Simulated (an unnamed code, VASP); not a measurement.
**Mg: VASP beside the unnamed code**

INCAR

```
SYSTEM = Mg
ALGO = Normal
EDIFF = 1E-7
ENCUT = 520
ISIF = 2
ISMEAR = -1
LASPH = .TRUE.
LCHARG = .TRUE.
LELF = .TRUE.
LREAL = .FALSE.
LVHAR = .TRUE.
LWAVE = .FALSE.
NBANDS = 9
NELM = 100
PREC = Accurate
SIGMA = 0.05
```

KPOINTS

```
k-points
0
G
  12 12 7
  0 0 0
```

File POSCAR:

```
Mg
1.0
    3.2092715325     -0.0320927153     -0.0320927153
   -1.6324288730      2.7953570325     -0.0117467491
   -0.0521033000     -0.0521033000      5.2103300000
Mg
2
Direct
    0.3333333333      0.6666666667      0.2500000000
    0.6666666667      0.3333333333      0.7500000000
```

Input for the unnamed code:

```yaml
crystal:
  lattice:
    - [3.2092715325, -0.0320927153, -0.0320927153]
    - [-1.632428873, 2.7953570325, -0.0117467491]
    - [-0.0521033, -0.0521033, 5.21033]
  atoms:
    - { symbol: Mg, position: [0.3333333333, 0.6666666667, 0.25] }
    - { symbol: Mg, position: [0.6666666667, 0.3333333333, 0.75] }
kpoints:
  mp_grid: { grid: [12, 12, 7] }
  band_path:
    path:
      - [0.0, 0.0, 0.0]
      - [0.0, 0.0, 0.5]
      - [-0.5, 0.5, 0.0]
      - [0.0, 0.0, 0.0]
      - [0.0, -0.5, 0.0]
      - [-0.5, 0.0, 0.5]
      - [0.0, 0.0, 0.0]
      - [-0.5, 0.0, 0.0]
      - [0.0, -0.5, 0.5]
    npoints: 5
scf:
  occupations: { method: fermi_dirac, width: 0.05 }
hamiltonian:
  xc: lda
  pseudopotentials: { kind: all_electron, lapw: { basis_error: 0.001 } }
output:
  forces: true
  stress: true
  eigenvalues: true
```

Change from the starting cell: equal xy, yz and zx shear strains of -2 %.

Alike in both runs: task single point; functional LDA; k mesh 12 × 12 × 7; occupations fermi-dirac, width 0.05 eV; no spin polarisation.

|  | VASP | unnamed code |
| --- | --- | --- |
| version | VASP 6.6.1 | unnamed code |
| potentials or method | VASP PAW LDA potentials, release 64 (Mg), cutoff 520 eV | all-electron LAPW, scalar-relativistic |

```csv
,VASP,unnamed code,unnamed code less VASP
pressure (GPa),-2.8,-2.4,+0.34
"traceless stress, the component that is largest in VASP (GPa)",-0.45,-0.45,0.000
rms of the force components (eV/Å),0.009,0.009,+0.0002
```

LDA's correlation is that of Perdew and Zunger in VASP and of Perdew and Wang (1992) in the unnamed code. Atom by atom the forces differ by 0.000 eV/Å (rms over components). The unnamed code ran all-electron here, and VASP with PAW potentials.

Cost of the runs:

- unnamed code: 23 s of wall time on 1 thread of an Arm Neoverse V2, started by `dft run input.yaml --threads 1 --pin off --max-ram 3072MiB --backend cpu --events-out ev --progress --plain --runs-dir out`.

Each time is that of a single run on a shared host, so it is rough. A time includes anything else that the run computed. The unnamed code was a development build. These times show the scale of the cost.
